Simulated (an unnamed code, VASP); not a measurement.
## In4TeS in VASP and in the unnamed code

```
In Te S
1.0
     5.00100   -5.89063    0.00000
     5.00100    5.89063    0.00000
     0.00000    0.00000    4.23670
In Te S
4 1 1
Direct
  0.82785 0.17215 0.50000
  0.28171 0.28171 0.00000
  0.71829 0.71829 0.00000
  0.17215 0.82785 0.50000
  0.50000 0.50000 0.50000
  0.00000 0.00000 0.00000
```

Change from the starting cell: species swapped into the CaPbI4 type (Cmmm, No. 65).

Alike in both runs: functional PBE; k mesh 6 × 6 × 8; occupations gaussian, width 0.1 eV; no spin polarisation.

The unnamed code relaxed the structure, and its values are those at the end. VASP's run is a single point on that final structure, the one shown.

|  | VASP | unnamed code |
| --- | --- | --- |
| version | VASP 6.6.1 | unnamed code |
| potentials or method | VASP PAW PBE potentials, release 64 (In_d, Te, S) | scalar-relativistic, plane waves, PAW |
| plane-wave cutoff (eV) | 520 | 420 |
| valence electrons in the cell | 64 | 74 |

|  | VASP | unnamed code | unnamed code less VASP |
| --- | --- | --- | --- |
| gap on the k mesh at the Fermi level (eV) | none | none | - |
| pressure (GPa) | 0.0 | 0.0 | +0.03 |

A gap of «none» marks a metal or a gap that the smearing closes. VASP's potentials hold 64 valence electrons a cell and the unnamed code's 74, so a difference there can come from the potentials and not from the codes.

Neither program's run includes spin-orbit coupling.

How long it took:

- unnamed code: 21 min of wall time on 1 thread of an Intel Xeon at 2.5 GHz (Skylake/Cascade Lake), started by `dft run input.yaml --threads 1 --pin off --max-ram 2560MiB --backend cpu --events-out ev --progress --plain --runs-dir out`.

Each run was timed once on a host shared with other jobs, which can slow it. The unnamed code's time covers its whole relaxation, of 14 steps. The unnamed code was a development build.
